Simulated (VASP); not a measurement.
# CoSn (Pm-3m) in VASP: single point with r2SCAN

Aim: the single point of CoSn with r2SCAN.

Everything below comes from runs of VASP 6.6.1. Logs are shortened: lines on timing, memory, paths and dates and some standing lists are left out, and cuts for length are marked.

### Step 1. The cell of the first run

The structure is cubic, space group Pm-3m (No. 221). Conventional cell: a = 3.095 Å, b = 3.095 Å, c = 3.095 Å, α = 90.00°, β = 90.00°, γ = 90.00°. Within 3.5 Å of Co (site symmetry m-3m) lie 8 Sn at 2.68 Å and 6 Co at 3.10 Å. Sn (site symmetry m-3m) has 8 Co at 2.68 Å and 6 Sn at 3.10 Å within 3.5 Å.

### Step 2. Single point, r2SCAN

POSCAR

```
CoSn
1.0
    3.0953690000      0.0000000000      0.0000000000
    0.0000000000      3.0953690000      0.0000000000
    0.0000000000      0.0000000000      3.0953690000
Co Sn
1 1
Direct
    0.0000000000      0.0000000000      0.0000000000
    0.5000000000      0.5000000000      0.5000000000
```

INCAR.step1

```
ALGO = Normal
EDIFF = 1E-5
ENCUT = 660
GGA = PE
GGA_COMPAT = False
ISMEAR = -1
LASPH = True
LCHARG = False
LREAL = False
LWAVE = True
NBANDS = 18
NELM = 120
PREC = Accurate
SIGMA = 0.1
```

INCAR.step2

```
ALGO = Normal
EDIFF = 1E-6
ENCUT = 660
GGA_COMPAT = False
ISIF = 2
ISMEAR = -1
ISTART = 1
LASPH = True
LCHARG = False
LMIXTAU = True
LREAL = False
LWAVE = False
METAGGA = R2SCAN
NBANDS = 18
NELM = 120
PREC = Accurate
SIGMA = 0.1
```

KPOINTS

```
k-points
0
Gamma
  11 11 11
```

Potentials or basis: VASP PAW PBE potentials, release 64 (Co, Sn_d).

On the command line:

```
cat potpaw_PBE.64/Co/POTCAR potpaw_PBE.64/Sn_d/POTCAR > POTCAR
cp INCAR.step1 INCAR
mpirun -np 1 vasp_std > vasp.out
cp INCAR.step2 INCAR
mpirun -np 1 vasp_std > vasp.out
```

OUTCAR:

```text
EDIFF = 1E-6
   ENCUT = 660
   ISIF = 2
   ISMEAR = -1
   ISTART = 1
   LASPH = True
   LREAL = False
   METAGGA = R2SCAN
   NELM = 120
   PREC = Accurate

 ion  position               nearest neighbor table
   1  0.000  0.000  0.000-   2 2.68   2 2.68   2 2.68   2 2.68   2 2.68   2 2.68   2 2.68   2 2.68

   2  0.500  0.500  0.500-   1 2.68   1 2.68   1 2.68   1 2.68   1 2.68   1 2.68   1 2.68   1 2.68

  LATTYP: Found a simple cubic cell.
 ALAT       =     3.0953690000

  Lattice vectors:

 A1 = (   3.0953690000,   0.0000000000,   0.0000000000)
 A2 = (   0.0000000000,   3.0953690000,   0.0000000000)
 A3 = (   0.0000000000,   0.0000000000,   3.0953690000)

Analysis of symmetry for initial positions (statically):
=====================================================================
 Subroutine PRICEL returns:
 Original cell was already a primitive cell.

 Routine SETGRP: Setting up the symmetry group for a
 simple cubic supercell.

 Subroutine GETGRP returns: Found 48 space group operations
 (whereof 48 operations were pure point group operations)
 out of a pool of 48 trial point group operations.

The static configuration has the point symmetry O_h .

Analysis of symmetry for dynamics (positions and initial velocities):
=====================================================================
 Subroutine PRICEL returns:
 Original cell was already a primitive cell.

 Routine SETGRP: Setting up the symmetry group for a
 simple cubic supercell.

 Subroutine GETGRP returns: Found 48 space group operations
 (whereof 48 operations were pure point group operations)
 out of a pool of 48 trial point group operations.

The dynamic configuration has the point symmetry O_h .

 Subroutine INISYM returns: Found 48 space group operations
 (whereof 48 operations are pure point group operations),
 and found     1 'primitive' translations

----------------------------------------------------------------------------------------

                                     Primitive cell

  volume of cell :      29.6577

  direct lattice vectors                    reciprocal lattice vectors
     3.095369000  0.000000000  0.000000000     0.323063260  0.000000000  0.000000000
     0.000000000  3.095369000  0.000000000     0.000000000  0.323063260  0.000000000
     0.000000000  0.000000000  3.095369000     0.000000000  0.000000000  0.323063260

  length of vectors
     3.095369000  3.095369000  3.095369000     0.323063260  0.323063260  0.323063260

  position of ions in fractional coordinates (direct lattice)
     0.000000000  0.000000000  0.000000000
     0.500000000  0.500000000  0.500000000

  ion indices of the primitive-cell ions
   primitive index   ion index
                 1           1
                 2           2

----------------------------------------------------------------------------------------

 KPOINTS: k-points

Automatic generation of k-mesh.
 Grid dimensions read from file:
 generate k-points for:   11   11   11

 Generating k-lattice:

  Cartesian coordinates                     Fractional coordinates (reciprocal lattice)
     0.029369387  0.000000000  0.000000000     0.090909091  0.000000000  0.000000000
     0.000000000  0.029369387  0.000000000     0.000000000  0.090909091  0.000000000
     0.000000000  0.000000000  0.029369387     0.000000000  0.000000000  0.090909091

  Length of vectors
     0.029369387  0.029369387  0.029369387

  Shift w.r.t. Gamma in fractional coordinates (k-lattice)
     0.000000000  0.000000000  0.000000000

 Subroutine IBZKPT returns following result:
 ===========================================

 Found     56 irreducible k-points:

 Following reciprocal coordinates:
            Coordinates               Weight
  0.000000  0.000000  0.000000      1.000000
  0.090909  0.000000  0.000000      6.000000
  0.181818  0.000000  0.000000      6.000000
  0.272727  0.000000  0.000000      6.000000
  0.363636  0.000000  0.000000      6.000000
  0.454545  0.000000  0.000000      6.000000
[... 16 lines left out ...]
  0.181818  0.090909  0.090909     24.000000
  0.272727  0.090909  0.090909     24.000000
 [... further k-points ...]
   k-points           NKPTS =     56   k-points in BZ     NKDIM =     56   number of bands    NBANDS=     18
   number of dos      NEDOS =    301   number of ions     NIONS =      2
   total plane-waves  NPLWV =  21952
   dimension x,y,z NGX =    28 NGY =   28 NGZ =   28
   dimension x,y,z NGXF=    56 NGYF=   56 NGZF=   56
   ions per type =               1   1
   NGX,Y,Z   is equivalent  to a cutoff of  15.04, 15.04, 15.04 a.u.
   NGXF,Y,Z  is equivalent  to a cutoff of  30.08, 30.08, 30.08 a.u.
 SYSTEM =  unknown system
   PREC   = accura    normal or accurate (medium, high low for compatibility)
   ISTART =      1    job   : 0-new  1-cont  2-samecut
   ICHARG =      0    charge: 1-file 2-atom 10-const
   ISPIN  =      1    spin polarized calculation?
   LNONCOLLINEAR =      F non collinear calculations
   LSORBIT =      F    spin-orbit coupling
   LASPH  =      T    aspherical Exc in radial PAW
   ENCUT  =  660.0 eV  48.51 Ry    6.96 a.u.   6.48  6.48  6.48*2*pi/ulx,y,z
   NELM   =    120;   NELMIN=  2; NELMDL=  0     # of ELM steps
   EDIFF  = 0.1E-05   stopping-criterion for ELM
   LREAL  =      F    real-space projection
   EDIFFG = 0.1E-04   stopping-criterion for IOM
   NSW    =      0    number of steps for IOM
   IBRION =     -1    ionic relax: 0-MD 1-quasi-New 2-CG
   NFREE  =      0    steps in history (QN), initial steepest desc. (CG)
   ISIF   =      2    stress and relaxation
   ISYM   =      2    0-nonsym 1-usesym 2-fastsym
   POTIM  = 0.5000    time-step for ionic-motion
   TEBEG  =    0.0;   TEEND  =   0.0 temperature during run
   PSTRESS=    0.0 pullay stress
   NELECT =      23.0000    total number of electrons
   NUPDOWN=      -1.0000    fix difference up-down
   EMIN   =  10.00;   EMAX   =-10.00  energy-range for DOS
   EFERMI =   0.00;   METHOD = LEGACY
   ISMEAR =    -1;   SIGMA  =   0.10  broadening in eV -4-tet -1-fermi 0-gaus
   EFERMI_NEDOS =   21; number of points for ismear=-14 and -15
   IALGO  =     38    algorithm
   IMIX   =      4    mixing-type and parameters
     AMIX     =   0.40;   BMIX     =  1.00
     AMIX_MAG =   1.60;   BMIX_MAG =  1.00
  volume/ion in A,a.u.               =      14.83       100.07
  Fermi-wavevector in a.u.,A,eV,Ry     =   1.504083  2.842304 30.779976  2.262264
  Thomas-Fermi vector in A             =   2.615109
   LORBIT       =      0    0 simple, 1 ext, 2 COOP (PROOUT), +10 PAW based schemes
   METAGGA = R2SCAN    functional components
   LHFCALC =     F    Hartree Fock is set to
   AEXX    =    0.0000 exact exchange contribution
   IVDW    =     0    specifies the selected vdW correction
   LEPSILON=     F    determine dielectric tensor
   LRPA    =     F    only Hartree local field effects (RPA)
 non-spin polarized calculation
  energy-cutoff  :      660.00
  volume of cell :       29.66
 maximum number of plane-waves:      1189
 NGX is ok and might be reduce to    28

 number of electron      22.9999989 magnetization

 Free energy of the ion-electron system (eV)
  ---------------------------------------------------
  ext. energy  EPLUGINS =         0.00000000
  ---------------------------------------------------
  free energy    TOTEN  =       -37.28474556 eV

  energy without entropy =      -37.21515858  energy(sigma->0) =      -37.24995207

 E-fermi :  12.1498     XC(G=0): -13.8501

 val. band max:       12.1422547450   @ k =   0.4545   0.2727   0.2727
 cond. band min:      12.2112121608   @ k =   0.3636   0.1818   0.1818
 fundamental gap:      0.0689574159
 Fermi energy:        12.1497907582

 k-point     1 :       0.0000    0.0000    0.0000
  band No.  band energies     occupation
      1     -10.6068      2.00000
      2     -10.6068      2.00000
      3     -10.2376      2.00000
      4     -10.2376      2.00000
      5     -10.2376      2.00000
      6      -1.2214      2.00000
[... 10 lines left out ...]
     17      21.7271      0.00000
     18      29.9640      0.00000

 k-point     2 :       0.0909    0.0000    0.0000
  band No.  band energies     occupation
      1     -10.6044      2.00000
      2     -10.5815      2.00000
      3     -10.2462      2.00000
      4     -10.2462      2.00000
      5     -10.2364      2.00000
      6      -1.0763      2.00000
[... 10 lines left out ...]
     17      22.7824      0.00000
     18      29.1744      0.00000

 k-point     3 :       0.1818    0.0000    0.0000
  band No.  band energies     occupation
      1     -10.5979      2.00000
      2     -10.5136      2.00000
      3     -10.2692      2.00000
      4     -10.2692      2.00000
      5     -10.2331      2.00000
      6      -0.6418      2.00000
[... 10 lines left out ...]
     17      25.5367      0.00000
     18      27.7061      0.00000

 k-point     4 :       0.2727    0.0000    0.0000
  band No.  band energies     occupation
      1     -10.5895      2.00000
      2     -10.4248      2.00000
      3     -10.2991      2.00000
      4     -10.2991      2.00000
      5     -10.2288      2.00000
      6       0.0775      2.00000
[... 10 lines left out ...]
     17      26.3030      0.00000
     18      26.5780      0.00000

 k-point     5 :       0.3636    0.0000    0.0000
  band No.  band energies     occupation
      1     -10.5818      2.00000
      2     -10.3431      2.00000
      3     -10.3265      2.00000
      4     -10.3265      2.00000
      5     -10.2249      2.00000
      6       1.0553      2.00000
[... 10 lines left out ...]
     17      24.5643      0.00000
     18      24.5643      0.00000

 k-point     6 :       0.4545    0.0000    0.0000
  band No.  band energies     occupation
      1     -10.5771      2.00000
      2     -10.3426      2.00000
      3     -10.3426      2.00000
      4     -10.2945      2.00000
      5     -10.2225      2.00000
      6       2.1302      2.00000
[... 10 lines left out ...]
     17      22.8313      0.00000
     18      23.0755      0.00000

 k-point     7 :       0.0909    0.0909    0.0000
  band No.  band energies     occupation
      1     -10.5907      2.00000
      2     -10.5674      2.00000
      3     -10.2553      2.00000
      4     -10.2460      2.00000
      5     -10.2442      2.00000
      6      -0.9318      2.00000
[... 10 lines left out ...]
     17      23.1703      0.00000
     18      28.0503      0.00000

 k-point     8 :       0.1818    0.0909    0.0000
  band No.  band energies     occupation
      1     -10.5802      2.00000
      2     -10.5035      2.00000
      3     -10.2796      2.00000
      4     -10.2684      2.00000
      5     -10.2420      2.00000
      6      -0.4989      2.00000
[... 10 lines left out ...]
     17      25.6739      0.00000
     18      26.1400      0.00000
[... 229 lines left out ...]
     17      24.7126      0.00000
     18      25.3188      0.00000

 k-point    20 :       0.4545    0.3636    0.0000
  band No.  band energies     occupation
      1     -10.4895      2.00000
      2     -10.4469      2.00000
      3     -10.3417      2.00000
      4     -10.3232      2.00000
      5     -10.1249      2.00000
      6       3.9152      2.00000
[... 10 lines left out ...]
     17      24.1600      0.00000
     18      24.8317      0.00000

 k-point    21 :       0.4545    0.4545    0.0000
  band No.  band energies     occupation
      1     -10.5158      2.00000
      2     -10.4346      2.00000
      3     -10.3418      2.00000
      4     -10.3413      2.00000
      5     -10.0815      2.00000
      6       4.6275      2.00000
[... 10 lines left out ...]
     17      24.0250      0.00000
     18      25.4767      0.00000

 k-point    22 :       0.0909    0.0909    0.0909
  band No.  band energies     occupation
      1     -10.5652      2.00000
      2     -10.5652      2.00000
      3     -10.2548      2.00000
      4     -10.2548      2.00000
      5     -10.2530      2.00000
      6      -0.7878      2.00000
[... 10 lines left out ...]
     17      23.5048      0.00000
     18      27.9279      0.00000

 k-point    23 :       0.1818    0.0909    0.0909
  band No.  band energies     occupation
      1     -10.5592      2.00000
      2     -10.4966      2.00000
      3     -10.2790      2.00000
      4     -10.2784      2.00000
      5     -10.2513      2.00000
      6      -0.3568      2.00000
[... 10 lines left out ...]
     17      25.8060      0.00000
     18      26.0138      0.00000

 k-point    24 :       0.2727    0.0909    0.0909
  band No.  band energies     occupation
      1     -10.5514      2.00000
      2     -10.4067      2.00000
      3     -10.3118      2.00000
      4     -10.3092      2.00000
      5     -10.2476      2.00000
      6       0.3553      2.00000
[... 10 lines left out ...]
     17      24.2609      0.00000
     18      24.5235      0.00000

 [... further k-points ...]

------------------------ aborting loop because EDIFF is reached ----------------------------------------

  FORCE on cell =-STRESS in cart. coord.  units (eV):
  Direction    XX          YY          ZZ          XY          YZ          ZX
  --------------------------------------------------------------------------------------
  -------------------------------------------------------------------------------------
  Total        0.3370851      0.3370851      0.3370851     -0.0000000     -0.0000000      0.0000000
  in kB       18.2101241     18.2101241     18.2101241     -0.0000000     -0.0000000      0.0000000
  external PRESSURE =      18.2101241 kB  Pullay stress =       0.0000000 kB

 VOLUME and BASIS-vectors are now :
 -----------------------------------------------------------------------------
  energy-cutoff  :      660.00
  volume of cell :       29.66
      direct lattice vectors                 reciprocal lattice vectors
     3.095369000  0.000000000  0.000000000     0.323063260  0.000000000  0.000000000
     0.000000000  3.095369000  0.000000000     0.000000000  0.323063260  0.000000000
     0.000000000  0.000000000  3.095369000     0.000000000  0.000000000  0.323063260

 POSITION                                       TOTAL-FORCE (eV/Angst)
 -----------------------------------------------------------------------------------
      0.00000      0.00000      0.00000         0.000000      0.000000      0.000000
      1.54768      1.54768      1.54768         0.000000      0.000000      0.000000
 -----------------------------------------------------------------------------------
    total drift:                                0.000000      0.000000      0.000000

  FREE ENERGIE OF THE ION-ELECTRON SYSTEM (eV)
  ---------------------------------------------------
  free  energy   TOTEN  =       -37.2847455563 eV

  energy  without entropy=      -37.2151585752  energy(sigma->0) =      -37.24995207
```

Run time: 2 min. Hardware: 1 thread of Intel Xeon Platinum 8259CL at 2.50GHz (Skylake/Cascade Lake), shared host; peak memory 0.19 GiB.

Results:

```yaml
Free_energy: -37.2847 eV
Pressure: 1.8 GPa
Band_gap_on_the_k_mesh: zero (an odd number of electrons rules out a gap without spin polarisation)
```

Caveat: the PAW data sets were made with another functional, which shifts forces and pressure a little; spin-orbit coupling is left out, which moves the levels of the heavy elements; the run has no spin polarisation. Spin polarisation is off, so any magnetic state and its effect on volume and gap are missing.

The gap in the log of VASP goes by the Fermi energy; the results here count the filled bands.